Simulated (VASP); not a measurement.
Crystal: Ni.

```
Ni
1.0
     2.49176    0.00000    0.00000
    -1.24588    2.15792    0.00000
     0.00000    0.00000    4.06904
Ni
2
Direct
  0.33333 0.66667 0.25000
  0.66667 0.33333 0.75000
```

* Program: VASP 6.6.1
* Task: relaxation of cell and atoms
* Functional: RPBE
* Potentials or basis: VASP PAW PBE potentials, release 64 (Ni)
* Cutoff: 600 eV
* k mesh: 14 × 14 × 8
* Occupations: fermi-dirac, width 0.1 eV
* Spin: no spin polarisation

At the start: pressure 4.8 GPa; volume 10.94 Å³/atom.

**Question.** Where does the relaxation end?

**Answer.** Over 6 steps the energy falls by 4.3 meV/atom and the volume is 11.23 Å³/atom (+2.6 %); space group P6_3/mmc (No. 194, to 0.05 Å).

Step by step:
```tsv
step	energy change (eV)	largest force (eV/Å)	pressure (GPa)	volume (Å³)
1	0.0000	0.0000	4.80	21.88
2	-0.0029	0.0000	-3.59	22.93
3	-0.0085	0.0000	-0.03	22.45
4	-0.0085	0.0000	-0.13	22.46
5	-0.0086	0.0000	-0.11	22.46
6	-0.0086	0.0000	-0.05	22.46
```

Final structure:
```
Ni
1.0
     2.50821    0.00000    0.00000
    -1.25410    2.17217    0.00000
     0.00000    0.00000    4.12156
Ni
2
Cartesian
  0.0000 1.4481 1.0304
  1.2541 0.7241 3.0912
```

Caveat: the PAW data sets were made with another functional, which shifts forces and pressure a little; the run has no spin polarisation.

Run time: the RPBE cell relaxation behind this (2 atoms in its input) took 86 s of wall time on one MPI rank of AMD EPYC 9R45 (Zen 5). Command: `mpirun -np 1 vasp_std > vasp.out`. The host was shared with other jobs.
